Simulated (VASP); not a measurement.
# BN (P6_3/mmc) in VASP: G0W0 quasiparticle levels with HSE06

Aim: the G0W0 quasiparticle levels of BN with HSE06.

Program: VASP 6.6.1. These are calculated values, not measurements. Logs are shortened: lines on timing, memory, paths and dates and some standing lists are left out, and cuts for length are marked.

## 1. The cell of the first run

The structure is hexagonal, space group P6_3/mmc (No. 194). The conventional cell has a = 2.501 Å, b = 2.501 Å, c = 6.893 Å, α = 90.00°, β = 90.00°, γ = 120.00°. Within 1.9 Å of B (site symmetry -6m2) lie 3 N at 1.44 Å. Within 1.9 Å of N (site symmetry -6m2) lie 3 B at 1.44 Å.

## 2. G0W0 quasiparticle levels, HSE06

File POSCAR:

```
BN
1.0
    2.5008381595      0.0000000000      0.0000000000
   -1.2504190798      2.1657893769      0.0000000000
    0.0000000000      0.0000000000      6.8931474372
B N
2 2
Direct
    0.3333333333      0.6666666667      0.2500000000
    0.6666666667      0.3333333333      0.7500000000
    0.6666666667      0.3333333333      0.2500000000
    0.3333333333      0.6666666667      0.7500000000
```

File INCAR.step1:

```
SYSTEM = BN
PREC = Accurate
ENCUT = 500
EDIFF = 1E-5
ISMEAR = 0
SIGMA = 0.02
LREAL = .FALSE.
LASPH = .TRUE.
NELM = 80
ALGO = Normal
ISIF = 2
LWAVE = .TRUE.
LCHARG = .FALSE.
GGA = PE
```

File INCAR.step2:

```
SYSTEM = BN
PREC = Accurate
ENCUT = 500
EDIFF = 1E-8
ISMEAR = 0
SIGMA = 0.01
LREAL = .FALSE.
LASPH = .TRUE.
NELM = 80
ALGO = Normal
LWAVE = .TRUE.
LCHARG = .FALSE.
GGA = PE
LHFCALC = .TRUE.
HFSCREEN = 0.2
PRECFOCK = Fast
ISTART = 1
```

File INCAR.step3:

```
SYSTEM = BN
PREC = Accurate
ENCUT = 500
EDIFF = 1E-8
ISMEAR = 0
SIGMA = 0.01
LREAL = .FALSE.
LASPH = .TRUE.
NELM = 1
ALGO = Exact
LWAVE = .TRUE.
LCHARG = .FALSE.
GGA = PE
LHFCALC = .TRUE.
HFSCREEN = 0.2
PRECFOCK = Fast
ISTART = 1
NBANDS = 57
LOPTICS = .TRUE.
```

File INCAR.step4:

```
SYSTEM = BN
PREC = Accurate
ENCUT = 500
EDIFF = 1E-8
ISMEAR = 0
SIGMA = 0.01
LREAL = .FALSE.
LASPH = .TRUE.
ALGO = EVGW0
LWAVE = .FALSE.
LCHARG = .FALSE.
GGA = PE
LHFCALC = .TRUE.
HFSCREEN = 0.2
PRECFOCK = Fast
ISTART = 1
NELMGW = 1
NBANDS = 57
ENCUTGW = 150.0
NOMEGA = 48
NBANDSGW = 16
```

File KPOINTS:

```
Automatic mesh
0
G
  6 6 2
  0 0 0
```

Potentials or basis: VASP PAW PBE potentials, release 64 (B_GW, N_GW).

Launch:

```sh
$ cat potpaw_PBE.64/B_GW/POTCAR potpaw_PBE.64/N_GW/POTCAR > POTCAR
$ cp INCAR.step1 INCAR
$ mpirun -np 1 vasp_std > vasp.out
$ cp INCAR.step2 INCAR
$ mpirun -np 1 vasp_std > vasp.out
$ cp INCAR.step3 INCAR
$ mpirun -np 1 vasp_std > vasp.out
$ cp INCAR.step4 INCAR
$ mpirun -np 1 vasp_std > vasp.out
```

OUTCAR:

```text
SYSTEM = BN
   PREC = Accurate
   ENCUT = 500
   EDIFF = 1E-8
   ISMEAR = 0
   LREAL = .FALSE.
   LASPH = .TRUE.
   GGA = PE
   LHFCALC = .TRUE.
   HFSCREEN = 0.2
   PRECFOCK = Fast
   ISTART = 1
   NELMGW = 1
   ENCUTGW = 150.0

 ion  position               nearest neighbor table
   1  0.333  0.667  0.250-   3 1.44   3 1.44   3 1.44
   2  0.667  0.333  0.750-   4 1.44   4 1.44   4 1.44
   3  0.667  0.333  0.250-   1 1.44   1 1.44   1 1.44
   4  0.333  0.667  0.750-   2 1.44   2 1.44   2 1.44

  LATTYP: Found a hexagonal cell.
 ALAT       =     2.5008381595
 C/A-ratio  =     2.7563348756

  Lattice vectors:

 A1 = (   2.5008381595,   0.0000000000,   0.0000000000)
 A2 = (  -1.2504190798,   2.1657893769,   0.0000000000)
 A3 = (   0.0000000000,   0.0000000000,   6.8931474372)

Analysis of symmetry for initial positions (statically):
=====================================================================
 Subroutine PRICEL returns:
 Original cell was already a primitive cell.

 Routine SETGRP: Setting up the symmetry group for a
 hexagonal supercell.

 Subroutine GETGRP returns: Found 24 space group operations
 (whereof 12 operations were pure point group operations)
 out of a pool of 24 trial point group operations.

The static configuration has the point symmetry D_3d.
 The point group associated with its full space group is D_6h.

Analysis of symmetry for dynamics (positions and initial velocities):
=====================================================================
 Subroutine PRICEL returns:
 Original cell was already a primitive cell.

 Routine SETGRP: Setting up the symmetry group for a
 hexagonal supercell.

 Subroutine GETGRP returns: Found 24 space group operations
 (whereof 12 operations were pure point group operations)
 out of a pool of 24 trial point group operations.

The dynamic configuration has the point symmetry D_3d.
 The point group associated with its full space group is D_6h.

 Subroutine INISYM returns: Found 24 space group operations
 (whereof 12 operations are pure point group operations),
 and found     1 'primitive' translations

----------------------------------------------------------------------------------------

                                     Primitive cell

  volume of cell :      37.3353

  direct lattice vectors                    reciprocal lattice vectors
     2.500838160  0.000000000  0.000000000     0.399865939  0.230862708  0.000000000
    -1.250419080  2.165789377  0.000000000     0.000000000  0.461725416  0.000000000
     0.000000000  0.000000000  6.893147437     0.000000000  0.000000000  0.145071610

  length of vectors
     2.500838160  2.500838160  6.893147437     0.461725416  0.461725416  0.145071610

  position of ions in fractional coordinates (direct lattice)
     0.333333333  0.666666667  0.250000000
     0.666666667  0.333333333  0.750000000
     0.666666667  0.333333333  0.250000000
     0.333333333  0.666666667  0.750000000

  ion indices of the primitive-cell ions
   primitive index   ion index
                 1           1
                 2           2
                 3           3
                 4           4

----------------------------------------------------------------------------------------

 KPOINTS: Automatic mesh

Automatic generation of k-mesh.
 Grid dimensions read from file:
 generate k-points for:    6    6    2

 Generating k-lattice:

  Cartesian coordinates                     Fractional coordinates (reciprocal lattice)
     0.066644323  0.038477118  0.000000000     0.166666667  0.000000000  0.000000000
     0.000000000  0.076954236  0.000000000     0.000000000  0.166666667  0.000000000
     0.000000000  0.000000000  0.072535805     0.000000000  0.000000000  0.500000000

  Length of vectors
     0.076954236  0.076954236  0.072535805

  Shift w.r.t. Gamma in fractional coordinates (k-lattice)
     0.000000000  0.000000000  0.000000000

 Subroutine IBZKPT returns following result:
 ===========================================

 Found     14 irreducible k-points:

 Following reciprocal coordinates:
            Coordinates               Weight
  0.000000  0.000000  0.000000      1.000000
  0.166667 -0.000000  0.000000      6.000000
  0.333333  0.000000  0.000000      6.000000
  0.500000  0.000000  0.000000      3.000000
  0.166667  0.166667  0.000000      6.000000
  0.333333  0.166667  0.000000     12.000000
  0.333333  0.333333  0.000000      2.000000
  0.000000  0.000000  0.500000      1.000000
  0.166667 -0.000000  0.500000      6.000000
  0.333333  0.000000  0.500000      6.000000
  0.500000  0.000000  0.500000      3.000000
  0.166667  0.166667  0.500000      6.000000
  0.333333  0.166667  0.500000     12.000000
  0.333333  0.333333  0.500000      2.000000
   k-points           NKPTS =     14   k-points in BZ     NKDIM =     72   number of bands    NBANDS=     57
   number of dos      NEDOS =    301   number of ions     NIONS =      4
   total plane-waves  NPLWV =  16200
   dimension x,y,z NGX =    18 NGY =   18 NGZ =   50
   dimension x,y,z NGXF=    36 NGYF=   36 NGZF=  100
   ions per type =               2   2
   NGX,Y,Z   is equivalent  to a cutoff of  11.97, 11.97, 12.06 a.u.
   NGXF,Y,Z  is equivalent  to a cutoff of  23.93, 23.93, 24.12 a.u.
 SYSTEM =  BN
   PREC   = accura    normal or accurate (medium, high low for compatibility)
   ISTART =      1    job   : 0-new  1-cont  2-samecut
   ICHARG =      0    charge: 1-file 2-atom 10-const
   ISPIN  =      1    spin polarized calculation?
   LNONCOLLINEAR =      F non collinear calculations
   LSORBIT =      F    spin-orbit coupling
   LASPH  =      T    aspherical Exc in radial PAW
   ENCUT  =  500.0 eV  36.75 Ry    6.06 a.u.   4.56  4.56 12.57*2*pi/ulx,y,z
   NELM   =     60;   NELMIN=  2; NELMDL=  0     # of ELM steps
   EDIFF  = 0.1E-07   stopping-criterion for ELM
   LREAL  =      F    real-space projection
   EDIFFG = 0.1E-06   stopping-criterion for IOM
   NSW    =      0    number of steps for IOM
   IBRION =     -1    ionic relax: 0-MD 1-quasi-New 2-CG
   NFREE  =      0    steps in history (QN), initial steepest desc. (CG)
   ISIF   =      0    stress and relaxation
   ISYM   =      3    0-nonsym 1-usesym 2-fastsym
   POTIM  = 0.5000    time-step for ionic-motion
   TEBEG  =    0.0;   TEEND  =   0.0 temperature during run
   PSTRESS=    0.0 pullay stress
   NELECT =      16.0000    total number of electrons
   NUPDOWN=      -1.0000    fix difference up-down
   EMIN   =  10.00;   EMAX   =-10.00  energy-range for DOS
   EFERMI =   0.00;   METHOD = LEGACY
   ISMEAR =     0;   SIGMA  =   0.01  broadening in eV -4-tet -1-fermi 0-gaus
   EFERMI_NEDOS =   21; number of points for ismear=-14 and -15
   IALGO  =     38    algorithm
   IMIX   =      1    mixing-type and parameters
     AMIX     =   0.40;   BMIX     =  1.00
     AMIX_MAG =   1.60;   BMIX_MAG =  1.00
  volume/ion in A,a.u.               =       9.33        62.99
  Fermi-wavevector in a.u.,A,eV,Ry     =   1.234265  2.332422 20.727248  1.523410
  Thomas-Fermi vector in A             =   2.368962
   LORBIT       =      0    0 simple, 1 ext, 2 COOP (PROOUT), +10 PAW based schemes
   GGA     = PE    functional components
   LHFCALC =     T    Hartree Fock is set to
   PRECFOCK=fast      Normal, Fast or Accurate (Low or Medium for compatibility)
   ENCUT4O =  -1.0   cutoff for four orbital integrals eV
   NKREDX  =     1    reduce k-point grid by
   NKREDY  =     1    reduce k-point grid by
   NKREDZ  =     1    reduce k-point grid by
   AEXX    =    1.0000 exact exchange contribution
   HFSCREEN=    0.0000 screening length (either q_TF or 0.3 A-1)
   HFSCREENC=   0.2000 screening length for correlation (either q_TF or 0.3 A-1)
   ENCUTFOCK=  -1.0 apply spherical cutoff to Coloumb kernel
   IVDW    =     0    specifies the selected vdW correction
   LEPSILON=     F    determine dielectric tensor
   LRPA    =     F    only Hartree local field effects (RPA)
   LRPAFORCE           =     F    calculate RPA forces
   ENCUTGW             = 150.0    cutoff for response function in eV
   ENCUTGWSOFT         = 120.0    soft cutoff for Coulomb kernel in GW response function in eV
   ENCUTLF             =  -1.0    cutoff for local field effects
   NELMGW              =     1    number of iterations in solving QP/BSE equation
   NELMHF              =     1    number of iterations in the inner HF iteration
   NKREDLFX            =     1    NKREDLFY  =   1   NKREDLFZ  =   1
 non-spin polarized calculation
 Gauss-broadening in eV      SIGMA  =   0.01
  energy-cutoff  :      500.00
  volume of cell :       37.34
 maximum number of plane-waves:       979
  NGX = 12; NGY = 12; NGZ = 36
 maximum number of plane-waves:       175
 NGX is ok and might be reduce to    10

 QP shifts <psi_nk| G(iteration)W_0 |psi_nk>: iteration 1
 for sc-GW calculations column KS-energies equals QP-energies in previous step
 and V_xc(KS)=  KS-energies - (<T + V_ion + V_H > + <T+V_H+V_ion>^1  + <V_x>^1)

 k-point   1 :       0.0000    0.0000    0.0000
  band No.  KS-energies  QP-energies   sigma(KS)   V_xc(KS)     V^pw_x(r,r')   Z            occupation Imag(sigma)

      1     -18.3912     -18.4655     -18.7515     -18.6536     -26.7068       0.7591       2.0000       1.3081
      2     -18.1601     -18.2178     -18.9721     -18.8958     -26.9064       0.7568       2.0000       1.2586
      3      -5.4334      -5.8281     -14.3675     -13.8512     -18.3088       0.7646       2.0000       0.3137
      4      -3.5350      -3.7860     -15.8340     -15.5113     -19.4911       0.7776       2.0000       0.2123
      5      -0.3728      -0.4870     -19.3385     -19.1996     -22.6806       0.8220       2.0000       0.1145
      6      -0.3728      -0.4870     -19.3385     -19.1996     -22.6806       0.8220       2.0000       0.1145
[... 8 lines left out ...]
     15      15.1095      16.1079     -11.6427     -12.8837      -6.8205       0.8044       0.0000      -0.2155
     16      16.5039      17.4925     -12.0050     -13.2946      -6.0501       0.7666       0.0000      -0.5620

 k-point   2 :       0.1667   -0.0000    0.0000
  band No.  KS-energies  QP-energies   sigma(KS)   V_xc(KS)     V^pw_x(r,r')   Z            occupation Imag(sigma)

      1     -17.8100     -17.8914     -18.8517     -18.7449     -26.6695       0.7619       2.0000       1.2645
      2     -17.5940     -17.6592     -19.0608     -18.9751     -26.8601       0.7609       2.0000       1.2204
      3      -4.6159      -5.0206     -14.4870     -13.9649     -18.1940       0.7752       2.0000       0.2655
      4      -2.7913      -3.0359     -15.9450     -15.6341     -19.4056       0.7869       2.0000       0.1891
      5      -2.5164      -2.7383     -18.8704     -18.5966     -22.5418       0.8106       2.0000       0.1407
      6      -2.4879      -2.7053     -18.8837     -18.6161     -22.5462       0.8123       2.0000       0.1401
[... 8 lines left out ...]
     15      16.9525      18.5851     -11.4983     -13.4848      -7.0539       0.8218       0.0000      -0.1672
     16      17.0517      18.6996     -11.5735     -13.5852      -7.1062       0.8191       0.0000      -0.1694
[... 208 lines left out ...]
      5      -4.6843      -4.9624     -18.3367     -17.9882     -22.3776       0.7979       2.0000       0.1749
      6      -4.6843      -4.9624     -18.3367     -17.9882     -22.3776       0.7979       2.0000       0.1749
[... 8 lines left out ...]
     15      18.8707      19.6518      -8.5125      -9.4439      -3.9815       0.8387       0.0000      -0.3081
     16      18.8707      19.6518      -8.5125      -9.4439      -3.9815       0.8387       0.0000      -0.3081

 k-point  14 :       0.3333    0.3333    0.5000
  band No.  KS-energies  QP-energies   sigma(KS)   V_xc(KS)     V^pw_x(r,r')   Z            occupation Imag(sigma)

      1     -14.2973     -14.3017     -19.9950     -19.9896     -27.2338       0.8036       2.0000       1.0119
      2     -14.2973     -14.3017     -19.9950     -19.9896     -27.2338       0.8036       2.0000       1.0119
      3      -7.4702      -7.7215     -17.5232     -17.1988     -22.0517       0.7746       2.0000       0.2672
      4      -7.4702      -7.7215     -17.5232     -17.1988     -22.0517       0.7746       2.0000       0.2672
      5      -6.7704      -7.1841     -18.0556     -17.5243     -22.5602       0.7786       2.0000       0.2286
      6      -6.7704      -7.1841     -18.0556     -17.5243     -22.5602       0.7786       2.0000       0.2286
[... 8 lines left out ...]
     15      20.3567      21.4168     -10.1210     -11.4052      -5.5673       0.8256       0.0000      -0.2805
     16      20.3567      21.4168     -10.1210     -11.4052      -5.5673       0.8256       0.0000      -0.2805
```

Run time: 13 min. Hardware: 1 thread of Intel Xeon 6975P-C (Granite Rapids), shared host; peak memory 0.75 GiB.

What came out:

* Quasiparticle gap: 6.47 eV
* Least direct quasiparticle gap: 7.00 eV
* Band gap of the starting levels on the mesh: 5.68 eV
* Least direct gap of the starting levels on the mesh: 6.10 eV

Caveat: the k points lie up to 0.48 Å⁻¹ apart; bands, screening cutoff and mesh are small and nothing is extrapolated, so the quasiparticle values aren't converged.
